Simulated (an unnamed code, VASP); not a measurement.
**Be2H3 in VASP and in the unnamed code**

```
CELL_PARAMETERS angstrom
2.47093 0.00000 0.00000
-1.23546 2.13989 0.00000
0.00000 0.00000 5.76260
ATOMIC_POSITIONS crystal
Be 0.33333 0.66667 0.19070
Be 0.66667 0.33333 0.80930
H 0.00000 0.00000 0.00000
H 0.33333 0.66667 0.68581
H 0.66667 0.33333 0.31419
```

Alike in both runs: task relaxation of cell and atoms; functional PBE; k mesh 18 × 18 × 8; occupations gaussian, width 0.1 eV; no spin polarisation.

|  | VASP | unnamed code |
| --- | --- | --- |
| version | VASP 6.6.1 | unnamed code |
| potentials or method | VASP PAW PBE potentials, release 64 (Be, H) | scalar-relativistic, plane waves, PAW |
| plane-wave cutoff (eV) | 600 | 420 |
| valence electrons in the cell | 7 | 7 |

|  | VASP | unnamed code | unnamed code less VASP |
| --- | --- | --- | --- |
| gap on the k mesh at the Fermi level, each at its own relaxed structure (eV) | none | none | - |
| relaxed volume (Å³/atom) | 6.10 | 6.03 | -0.069 |
| relaxed length of the cell vector where the two differ most in proportion (Å) | 5.747 | 5.686 | -0.0616 |

A gap of «none» marks a metal or a gap that the smearing closes.

Time and hardware:

|  | VASP | unnamed code |
| --- | --- | --- |
| wall time | not given | 12 s |
| run on | 1 core | 1 thread |
| processor | Intel Xeon 6975P-C (Granite Rapids) | Intel Xeon 6975P-C (Granite Rapids) |
| launch command | `mpirun -np 1 vasp_std > vasp.out` | `dft run input.yaml --threads 1 --pin off --max-ram 2560MiB --backend cpu --events-out ev --progress --plain --runs-dir out` |

Each time is that of a single run on a host shared with other jobs, which can slow it. The unnamed code's time covers its whole relaxation, of 5 steps. The unnamed code was a development build. These times show the scale of the cost.
